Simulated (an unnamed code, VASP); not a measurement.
**Ti2C: VASP beside the unnamed code**

File POSCAR:

```
Ti2C
1.0
    1.5406981810      0.8895225095      4.8137698526
   -1.5406981810      0.8895225095      4.8137698526
    0.0000000000     -1.7790450190      4.8137698526
Ti C
2 1
Direct
    0.0889432857      0.2989432857      0.2989432857
    0.7545021700      0.7545021700      0.7545021700
    0.6565545443      0.4465545443      0.4465545443
```

The input INCAR.step1:

```
PREC = Accurate
ENCUT = 520
ISMEAR = -1
SIGMA = 0.05
LREAL = F
LASPH = T
NELM = 80
NBANDS = 21
GGA = PE
ALGO = Normal
EDIFF = 1E-4
LWAVE = T
LCHARG = F
```

Contents of INCAR.step2:

```
PREC = Accurate
ENCUT = 520
EDIFF = 1E-8
ISMEAR = -1
SIGMA = 0.05
LREAL = F
LASPH = T
NELM = 80
ALGO = Normal
ISIF = 2
LWAVE = F
LCHARG = F
METAGGA = R2SCAN
LMIXTAU = T
LEFG = T
NBANDS = 21
ISTART = 1
```

Contents of KPOINTS:

```
regular mesh
0
Gamma
  11 11 11
```

Input for the unnamed code:

```yaml
crystal:
  lattice:
    - [1.540698181, 0.8895225095, 4.8137698526]
    - [-1.540698181, 0.8895225095, 4.8137698526]
    - [0.0, -1.779045019, 4.8137698526]
  atoms:
    - { symbol: Ti, position: [0.0889432857, 0.2989432857, 0.2989432857] }
    - { symbol: Ti, position: [0.75450217, 0.75450217, 0.75450217] }
    - { symbol: C, position: [0.6565545443, 0.4465545443, 0.4465545443] }
kpoints:
  mp_grid: { grid: [11, 11, 11] }
scf:
  occupations: { method: fermi_dirac, width: 0.05 }
hamiltonian:
  xc: r2scan
  pseudopotentials: { kind: paw }
output:
  forces: true
  stress: true
  eigenvalues: true
  efg: { contact_densities: true }
  populations: true
  write_density: true
  write_potential: true
  elf: true
  volumetric_format: npy
```

Change from the starting cell: shortest bond scaled by 0.58, PAW files.

Alike in both runs: task electric field gradients; functional r2SCAN; k mesh 11 × 11 × 11; occupations fermi-dirac, width 0.05 eV; no spin polarisation.

|  | VASP | unnamed code |
| --- | --- | --- |
| version | VASP 6.6.1 | unnamed code |
| potentials or method | VASP PAW PBE potentials, release 64 (Ti_sv, C) | PAW with the unnamed code's default frozen-core files, scalar-relativistic |
| plane-wave cutoff (eV) | 520 | 500 |
| valence electrons in the cell | 28 | 28 |

The unnamed code gave:

| Item | Value |
| --- | --- |
| pressure (GPa) | 78.2 |
| traceless stress, the component that is largest in VASP (GPa) | 88.13 |
| rms of the force components (eV/Å) | 21.939 |
| size of Vzz on the site where it differs most (V/Å²) | 155.8 |

Task: Which values does VASP return?

Result: Pressure (GPa): 87.4; traceless stress, the component that is largest in VASP (GPa): 99.10; rms of the force components (eV/Å): 24.494; size of Vzz on the site where it differs most (V/Å²): 119.7.

VASP's potentials were made for PBE, not for r2SCAN. Atom by atom the forces differ by 2.557 eV/Å (rms over components). The pressures are high and differ by over a tenth, so treat them with care. The functional is the same, so the differences come from potentials, cutoffs and numerics.

Noted on VASP's run: the cell as given lies far from equilibrium.

How long it took:

- unnamed code: 102 s of wall time on 1 thread of an Arm Neoverse V1, started by `dft run input.yaml --threads 1 --pin off --max-ram 3072MiB --backend cpu --events-out ev --progress --plain --runs-dir out`.

Each run was timed once on a host shared with other jobs, which can slow it. A time includes anything else that the run computed. The unnamed code was a development build. These times show the scale of the cost.
